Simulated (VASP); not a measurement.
# MgTe in VASP: a series of runs, part 2 of 3

VASP 6.6.1.

### Step 3. Single point, LDA

This run uses another cell than the first one, of 50.30 Å³/atom, 1.179 times its volume.

Contents of INCAR:

```
ALGO     = Normal         # electronic algorithm
DIPOL    = 0.5 0.5 0.500
EDIFF    = 1E-6           # SCF threshold, eV
ENCUT    = 520            # plane-wave cutoff, eV
GGA      = CA             # functional
GGA_COMPAT= F            
IDIPOL   = 3            
ISIF     = 2              # what is computed and relaxed
ISMEAR   = -1             # smearing method
LASPH    = T              # aspherical terms in the spheres
LCHARG   = F              # write CHGCAR
LDIPOL   = T            
LREAL    = F              # projectors in reciprocal space
LWAVE    = F              # write WAVECAR
NBANDS   = 16             # bands
NELM     = 120            # most SCF steps
NELMDL   = -8           
PREC     = Accurate       # precision mode
SIGMA    = 0.1            # smearing width, eV
```

Contents of KPOINTS:

```
k-points
0
Gamma
  4 4 1
```

Contents of POSCAR:

```
MgTe
1.0
    4.2036013217      0.0000000000      0.0000000000
    2.1018006609      3.6404255320      0.0000000000
    0.0000000000      0.0000000000     13.1483391602
Mg Te
2 2
Direct
    0.0000000000      0.0000000000      0.3042209325
    0.6666666667      0.6666666667      0.5652596892
    0.3333333333      0.3333333333      0.4347403108
    0.0000000000      0.0000000000      0.6957790675
```

Potentials or basis: VASP PAW LDA potentials, release 64 (Mg, Te).

Run with:

```
$ cat potpaw_LDA.64/Mg/POTCAR potpaw_LDA.64/Te/POTCAR > POTCAR
$ mpirun -np 1 vasp_std > vasp.out
```

OUTCAR:

```text
EDIFF = 1E-6
   ENCUT = 520
   GGA = CA
   ISIF = 2
   ISMEAR = -1
   LASPH = T
   LREAL = F
   NELM = 120
   NELMDL = -8
   PREC = Accurate

 ion  position               nearest neighbor table
   1  0.000  0.000  0.304-   3 2.97   3 2.97   3 2.97
   2  0.667  0.667  0.565-   4 2.97   4 2.97   4 2.97   3 2.97   3 2.97   3 2.97
   3  0.333  0.333  0.435-   1 2.97   1 2.97   1 2.97   2 2.97   2 2.97   2 2.97
   4  0.000  0.000  0.696-   2 2.97   2 2.97   2 2.97

  LATTYP: Found a hexagonal cell.
 ALAT       =     4.2036013217
 C/A-ratio  =     3.1278749229

  Lattice vectors:

 A1 = (  -2.1018006609,  -3.6404255320,   0.0000000000)
 A2 = (   4.2036013217,   0.0000000000,   0.0000000000)
 A3 = (   0.0000000000,   0.0000000000,  13.1483391602)

Analysis of symmetry for initial positions (statically):
=====================================================================
 Subroutine PRICEL returns:
 Original cell was already a primitive cell.

 Routine SETGRP: Setting up the symmetry group for a
 hexagonal supercell.

 Subroutine GETGRP returns: Found  6 space group operations
 (whereof  6 operations were pure point group operations)
 out of a pool of 24 trial point group operations.

The static configuration has the point symmetry C_3v.

Analysis of symmetry for dynamics (positions and initial velocities):
=====================================================================
 Subroutine PRICEL returns:
 Original cell was already a primitive cell.

 Routine SETGRP: Setting up the symmetry group for a
 hexagonal supercell.

 Subroutine GETGRP returns: Found  6 space group operations
 (whereof  6 operations were pure point group operations)
 out of a pool of 24 trial point group operations.

The dynamic configuration has the point symmetry C_3v.

 Subroutine INISYM returns: Found  6 space group operations
 (whereof  6 operations are pure point group operations),
 and found     1 'primitive' translations

----------------------------------------------------------------------------------------

                                     Primitive cell

  volume of cell :     201.2077

  direct lattice vectors                    reciprocal lattice vectors
     4.203601322  0.000000000  0.000000000     0.237891256 -0.137346581  0.000000000
     2.101800661  3.640425532  0.000000000     0.000000000  0.274693162  0.000000000
     0.000000000  0.000000000 13.148339160     0.000000000  0.000000000  0.076055233

  length of vectors
     4.203601322  4.203601322 13.148339160     0.274693162  0.274693162  0.076055233

  position of ions in fractional coordinates (direct lattice)
     0.000000000  0.000000000  0.304220933
     0.666666667  0.666666667  0.565259689
     0.333333333  0.333333333  0.434740311
     0.000000000  0.000000000  0.695779067

  ion indices of the primitive-cell ions
   primitive index   ion index
                 1           1
                 2           2
                 3           3
                 4           4

----------------------------------------------------------------------------------------

 KPOINTS: k-points

Automatic generation of k-mesh.
 Grid dimensions read from file:
[... 23 lines left out ...]
  0.250000  0.000000  0.000000      6.000000
  0.500000  0.000000  0.000000      3.000000
  0.500000  0.250000  0.000000      6.000000
   k-points           NKPTS =      4   k-points in BZ     NKDIM =      4   number of bands    NBANDS=     16
   number of dos      NEDOS =    301   number of ions     NIONS =      4
   total plane-waves  NPLWV = 100352
   dimension x,y,z NGX =    32 NGY =   32 NGZ =   98
   dimension x,y,z NGXF=    64 NGYF=   64 NGZF=  196
   ions per type =               2   2
   NGX,Y,Z   is equivalent  to a cutoff of  12.66, 12.66, 12.39 a.u.
   NGXF,Y,Z  is equivalent  to a cutoff of  25.31, 25.31, 24.78 a.u.
 SYSTEM =  unknown system
   PREC   = accura    normal or accurate (medium, high low for compatibility)
   ISTART =      0    job   : 0-new  1-cont  2-samecut
   ICHARG =      2    charge: 1-file 2-atom 10-const
   ISPIN  =      1    spin polarized calculation?
   LNONCOLLINEAR =      F non collinear calculations
   LSORBIT =      F    spin-orbit coupling
   LASPH  =      T    aspherical Exc in radial PAW
   ENCUT  =  520.0 eV  38.22 Ry    6.18 a.u.   7.82  7.82 24.45*2*pi/ulx,y,z
   NELM   =    120;   NELMIN=  2; NELMDL= -8     # of ELM steps
   EDIFF  = 0.1E-05   stopping-criterion for ELM
   LREAL  =      F    real-space projection
   EDIFFG = 0.1E-04   stopping-criterion for IOM
   NSW    =      0    number of steps for IOM
   IBRION =     -1    ionic relax: 0-MD 1-quasi-New 2-CG
   NFREE  =      0    steps in history (QN), initial steepest desc. (CG)
   ISIF   =      2    stress and relaxation
   ISYM   =      2    0-nonsym 1-usesym 2-fastsym
   POTIM  = 0.5000    time-step for ionic-motion
   TEBEG  =    0.0;   TEEND  =   0.0 temperature during run
   PSTRESS=    0.0 pullay stress
   NELECT =      16.0000    total number of electrons
   NUPDOWN=      -1.0000    fix difference up-down
   EMIN   =  10.00;   EMAX   =-10.00  energy-range for DOS
   EFERMI =   0.00;   METHOD = LEGACY
   ISMEAR =    -1;   SIGMA  =   0.10  broadening in eV -4-tet -1-fermi 0-gaus
   EFERMI_NEDOS =   21; number of points for ismear=-14 and -15
   IALGO  =     38    algorithm
   IMIX   =      4    mixing-type and parameters
     AMIX     =   0.40;   BMIX     =  1.00
     AMIX_MAG =   1.60;   BMIX_MAG =  1.00
  volume/ion in A,a.u.               =      50.30       339.45
  Fermi-wavevector in a.u.,A,eV,Ry     =   0.703990  1.330349  6.743078  0.495602
  Thomas-Fermi vector in A             =   1.789111
   LORBIT       =      0    0 simple, 1 ext, 2 COOP (PROOUT), +10 PAW based schemes
   GGA     = CA    functional components
   LHFCALC =     F    Hartree Fock is set to
   AEXX    =    0.0000 exact exchange contribution
   IVDW    =     0    specifies the selected vdW correction
   LEPSILON=     F    determine dielectric tensor
   LRPA    =     F    only Hartree local field effects (RPA)
 non-spin polarized calculation
  energy-cutoff  :      520.00
  volume of cell :      201.21
 maximum number of plane-waves:      5422
 NGX is ok and might be reduce to    32
   NGX = 15   NGY = 15   NGZ = 49

 number of electron      16.0000000 magnetization

 dipolmoment           0.000000      0.000000      0.200685 electrons x Angstroem

 Free energy of the ion-electron system (eV)
  ---------------------------------------------------
  ext. energy  EPLUGINS =         0.00000000
  ---------------------------------------------------
  free energy    TOTEN  =       -11.90801167 eV

  energy without entropy =      -11.75996940  energy(sigma->0) =      -11.83399053

 E-fermi :   0.3804     XC(G=0):  -6.1909

 val. band max:        0.3637578058   @ k =   0.2500   0.0000   0.0000
 cond. band min:       0.3809662685   @ k =   0.5000   0.0000   0.0000
 fundamental gap:      0.0172084627
 Fermi energy:         0.3804393313

 k-point     1 :       0.0000    0.0000    0.0000
  band No.  band energies     occupation
      1     -11.4613      2.00000
      2      -9.9535      2.00000
      3      -4.2058      2.00000
      4      -1.5401      2.00000
      5      -0.7102      1.99996
      6      -0.7102      1.99996
[... 53 lines left out ...]
      3      -4.0943      2.00000
      4      -3.2223      2.00000
      5      -2.8165      2.00000
      6      -1.7802      2.00000
[... 8 lines left out ...]
     15       6.0560      0.00000
     16       6.1419      0.00000

------------------------ aborting loop because EDIFF is reached ----------------------------------------

 vacuum level on the upper side and lower side of the slab       (xc-potential included)        -0.011        -2.572

  FORCE on cell =-STRESS in cart. coord.  units (eV):
  Direction    XX          YY          ZZ          XY          YZ          ZX
  --------------------------------------------------------------------------------------
  -------------------------------------------------------------------------------------
  Total       -2.7983059     -2.7983059     -2.4336839     -0.0000000     -0.0000000     -0.0000000
  in kB      -22.2823607    -22.2823607    -19.3789471     -0.0000000     -0.0000000     -0.0000000
  external PRESSURE =     -21.3145562 kB  Pullay stress =       0.0000000 kB

 VOLUME and BASIS-vectors are now :
 -----------------------------------------------------------------------------
  energy-cutoff  :      520.00
  volume of cell :      201.21
      direct lattice vectors                 reciprocal lattice vectors
     4.203601322  0.000000000  0.000000000     0.237891256 -0.137346581  0.000000000
     2.101800661  3.640425532  0.000000000     0.000000000  0.274693162  0.000000000
     0.000000000  0.000000000 13.148339160     0.000000000  0.000000000  0.076055233

 POSITION                                       TOTAL-FORCE (eV/Angst)
 -----------------------------------------------------------------------------------
      0.00000      0.00000      4.00000        -0.000000     -0.000000      0.860723
      4.20360      2.42695      7.43223        -0.000000     -0.000000      0.852592
      2.10180      1.21348      5.71611         0.000000      0.000000     -0.998571
      0.00000      0.00000      9.14834        -0.000000      0.000000     -0.714744
 -----------------------------------------------------------------------------------
    total drift:                                0.000000      0.000000      0.007347

  FREE ENERGIE OF THE ION-ELECTRON SYSTEM (eV)
  ---------------------------------------------------
  free  energy   TOTEN  =       -11.9080116709 eV

  energy  without entropy=      -11.7599693985  energy(sigma->0) =      -11.83399053

 vacuum level on the upper side and lower side of the slab         5.184         2.523
```

Wall time 17 s (1 thread of AMD EPYC 9R14 (Zen 4), shared host); peak memory 0.2 GiB.

Results:

| Quantity | Value |
| --- | --- |
| Free energy | -11.9080 eV |
| Largest force | 0.999 eV/Å |
| Band gap on the k mesh | zero (band 8 reaches 0.78 eV, above the bottom of band 9 at 0.38 eV) |

Forces on the atoms (eV/Å):
```
Mg   0.000  0.000  0.861
Mg   0.000  0.000  0.853
Te   0.000  0.000 -0.999
Te   0.000  0.000 -0.715
```

Levels at points of the mesh, in eV from the Fermi level:
```csv
k point,band 6,band 7,band 8,band 9,band 10,band 11
"(0.00, 0.00, 0.00)",-1.09,-0.17,0.40,0.40,2.32,3.76
"(0.50, 0.00, 0.00)",-2.11,-1.07,-0.38,0.00,1.65,2.09
```

Caveat: the k points lie up to 0.43 Å⁻¹ apart; spin-orbit coupling is left out, which moves the levels of the heavy elements.

### Step 4. Single point, LDA

This run uses another cell than the first one, of 57.95 Å³/atom, 1.359 times its volume.

Contents of INCAR:

```
ALGO = Normal ; DIPOL = 0.5 0.5 0.500
EDIFF = 1E-6 ; ENCUT = 520
GGA_COMPAT = False ; IDIPOL = 3
ISIF = 2 ; ISMEAR = -1
LASPH = True ; LCHARG = True
LDIPOL = True ; LELF = True
LREAL = False ; LVACPOTAV = True
LVHAR = True ; LWAVE = False
NBANDS = 16 ; NELM = 120
NELMDL = -8 ; PREC = Accurate
SIGMA = 0.1
```

KPOINTS is that of step 3.

Contents of POSCAR:

```
MgTe
1.0
    4.2036013217      0.0000000000      0.0000000000
    2.1018006609      3.6404255320      0.0000000000
    0.0000000000      0.0000000000     15.1483391602
Mg Te
2 2
Direct
    0.0000000000      0.0000000000      0.3300691876
    0.6666666667      0.6666666667      0.5566436041
    0.3333333333      0.3333333333      0.4433563959
    0.0000000000      0.0000000000      0.6699308124
```

Run with:

```
$ cat potpaw_LDA.64/Mg/POTCAR potpaw_LDA.64/Te/POTCAR > POTCAR
$ mpirun -np 1 vasp_std > vasp.out
```

Wall time 19 s (1 thread of AMD EPYC 9R14 (Zen 4), shared host); peak memory 0.23 GiB.

Results (log left out):

- Free energy: -11.9088 eV
- Largest force: 0.999 eV/Å
- Band gap on the k mesh: zero (band 8 reaches 0.10 eV, above the bottom of band 9 at -0.30 eV)

Forces in eV/Å, atoms in the order of the input:
```
Mg   0.000  0.000  0.863
Mg   0.000  0.000  0.858
Te   0.000  0.000 -0.999
Te   0.000  0.000 -0.722
```

Levels at points of the mesh, in eV from the Fermi level:
| k point | band 4 | band 5 | band 6 | band 7 | band 8 | band 9 | band 10 | band 11 | band 12 | band 13 |
| --- | --- | --- | --- | --- | --- | --- | --- | --- | --- | --- |
| (0.00, 0.00, 0.00) | -1.93 | -1.10 | -1.10 | -0.15 | 0.40 | 0.40 | 2.27 | 3.49 | 3.98 | 4.40 |
| (0.50, 0.00, 0.00) | -3.58 | -2.46 | -2.11 | -1.07 | -0.38 | 0.00 | 1.65 | 2.09 | 3.59 | 4.37 |

Caveat: the k points lie up to 0.43 Å⁻¹ apart; spin-orbit coupling is left out, which moves the levels of the heavy elements.

### Step 5. Single point, LDA

This run uses another cell than the first one, of 69.43 Å³/atom, 1.628 times its volume.

Contents of INCAR:

```
ALGO     = Normal         # electronic algorithm
DIPOL    = 0.5 0.5 0.500
EDIFF    = 1E-6           # SCF threshold, eV
ENCUT    = 520            # plane-wave cutoff, eV
GGA_COMPAT= F            
IDIPOL   = 3            
ISIF     = 2              # what is computed and relaxed
ISMEAR   = -1             # smearing method
LASPH    = T              # aspherical terms in the spheres
LCHARG   = F              # write CHGCAR
LDIPOL   = T            
LREAL    = F              # projectors in reciprocal space
LWAVE    = F              # write WAVECAR
NBANDS   = 16             # bands
NELM     = 120            # most SCF steps
NELMDL   = -8           
PREC     = Accurate       # precision mode
SIGMA    = 0.1            # smearing width, eV
```

KPOINTS is that of step 4.

Contents of POSCAR:

```
MgTe
1.0
    4.2036013217      0.0000000000      0.0000000000
    2.1018006609      3.6404255320      0.0000000000
    0.0000000000      0.0000000000     18.1483391602
Mg Te
2 2
Direct
    0.0000000000      0.0000000000      0.3581594956
    0.6666666667      0.6666666667      0.5472801681
    0.3333333333      0.3333333333      0.4527198319
    0.0000000000      0.0000000000      0.6418405044
```

Potentials or basis: VASP PAW LDA potentials, release 64 (Mg, Te).

Run with:

```
$ cat potpaw_LDA.64/Mg/POTCAR potpaw_LDA.64/Te/POTCAR > POTCAR
$ mpirun -np 1 vasp_std > vasp.out
```

OUTCAR:

```text
EDIFF = 1E-6
   ENCUT = 520
   ISIF = 2
   ISMEAR = -1
   LASPH = T
   LREAL = F
   NELM = 120
   NELMDL = -8
   PREC = Accurate

 ion  position               nearest neighbor table
   1  0.000  0.000  0.358-   3 2.97   3 2.97   3 2.97
   2  0.667  0.667  0.547-   3 2.97   3 2.97   3 2.97   4 2.97   4 2.97   4 2.97
   3  0.333  0.333  0.453-   2 2.97   2 2.97   2 2.97   1 2.97   1 2.97   1 2.97
   4  0.000  0.000  0.642-   2 2.97   2 2.97   2 2.97

  LATTYP: Found a hexagonal cell.
 ALAT       =     4.2036013217
 C/A-ratio  =     4.3173312051

  Lattice vectors:

 A1 = (  -2.1018006609,  -3.6404255320,   0.0000000000)
 A2 = (   4.2036013217,   0.0000000000,   0.0000000000)
 A3 = (   0.0000000000,   0.0000000000,  18.1483391602)

Analysis of symmetry for initial positions (statically):
=====================================================================
 Subroutine PRICEL returns:
 Original cell was already a primitive cell.

 Routine SETGRP: Setting up the symmetry group for a
 hexagonal supercell.

 Subroutine GETGRP returns: Found  6 space group operations
 (whereof  6 operations were pure point group operations)
 out of a pool of 24 trial point group operations.

[... 156 lines left out ...]
      1     -12.8810      2.00000
      2     -11.3690      2.00000
      3      -5.6243      2.00000
      4      -2.9651      2.00000
      5      -2.1295      1.99997
      6      -2.1295      1.99997
[... 53 lines left out ...]
      3      -5.5129      2.00000
      4      -4.6406      2.00000
      5      -4.2355      2.00000
      6      -3.1968      2.00000
[... 8 lines left out ...]
     15       4.4799      0.00000
     16       4.6593      0.00000

------------------------ aborting loop because EDIFF is reached ----------------------------------------

 vacuum level on the upper side and lower side of the slab       (xc-potential included)         0.852        -1.417

  FORCE on cell =-STRESS in cart. coord.  units (eV):
  Direction    XX          YY          ZZ          XY          YZ          ZX
  --------------------------------------------------------------------------------------
  -------------------------------------------------------------------------------------
  Total       -2.7776291     -2.7776291     -2.4761114     -0.0000000      0.0000000      0.0000000
  in kB      -16.0241235    -16.0241235    -14.2846699     -0.0000000      0.0000000      0.0000000
  external PRESSURE =     -15.4443056 kB  Pullay stress =       0.0000000 kB

 VOLUME and BASIS-vectors are now :
 -----------------------------------------------------------------------------
  energy-cutoff  :      520.00
  volume of cell :      277.72
      direct lattice vectors                 reciprocal lattice vectors
     4.203601322  0.000000000  0.000000000     0.237891256 -0.137346581  0.000000000
     2.101800661  3.640425532  0.000000000     0.000000000  0.274693162  0.000000000
     0.000000000  0.000000000 18.148339160     0.000000000  0.000000000  0.055101461

 POSITION                                       TOTAL-FORCE (eV/Angst)
 -----------------------------------------------------------------------------------
      0.00000      0.00000      6.50000         0.000000      0.000000      0.861943
      4.20360      2.42695      9.93223         0.000000      0.000000      0.857377
      2.10180      1.21348      8.21611        -0.000000     -0.000000     -0.998295
      0.00000      0.00000     11.64834         0.000000      0.000000     -0.721025
 -----------------------------------------------------------------------------------
    total drift:                                0.000000      0.000000      0.000206

  FREE ENERGIE OF THE ION-ELECTRON SYSTEM (eV)
  ---------------------------------------------------
  free  energy   TOTEN  =       -11.9088930484 eV

  energy  without entropy=      -11.7603201416  energy(sigma->0) =      -11.83460659

 vacuum level on the upper side and lower side of the slab         4.604         2.274
```

OSZICAR:

```text
N       E                     dE             d eps       ncg     rms          rms(c)
DAV:   1     0.686051722645E+02    0.68605E+02   -0.44733E+03   128   0.693E+02
DAV:   2    -0.493740203989E+01   -0.73543E+02   -0.66556E+02   184   0.107E+02
DAV:   3    -0.133156240059E+02   -0.83782E+01   -0.82686E+01   176   0.383E+01
[... 15 lines left out ...]
DAV:  19    -0.119088705228E+02   -0.14934E-04   -0.78649E-06   152   0.119E-02    0.136E-02
DAV:  20    -0.119088775175E+02   -0.69947E-05   -0.46005E-06   160   0.936E-03    0.638E-03
DAV:  21    -0.119088885931E+02   -0.11076E-04   -0.27212E-06   152   0.452E-03    0.449E-03
DAV:  22    -0.119088928227E+02   -0.42296E-05   -0.11800E-06   128   0.292E-03    0.328E-03
DAV:  23    -0.119088930484E+02   -0.22562E-06   -0.19855E-07   160   0.180E-03
   1 F= -.11908893E+02 E0= -.11834607E+02  d E =-.148573E+00
```

Wall time 23 s (1 thread of AMD EPYC 9R14 (Zen 4), shared host); peak memory 0.26 GiB.

What came out:

```
Free energy            : -11.9089 eV
Largest force          : 0.998 eV/Å
Band gap on the k mesh : zero (band 8 reaches -0.64 eV, above the bottom of band 9 at -1.04 eV)
```

Forces in eV/Å, atoms in the order of the input:
```
Mg   0.000  0.000  0.862
Mg   0.000  0.000  0.857
Te   0.000  0.000 -0.998
Te   0.000  0.000 -0.721
```

Caveat: the k points lie up to 0.43 Å⁻¹ apart; spin-orbit coupling is left out, which moves the levels of the heavy elements.

(Part 2 of 3 ends here.)
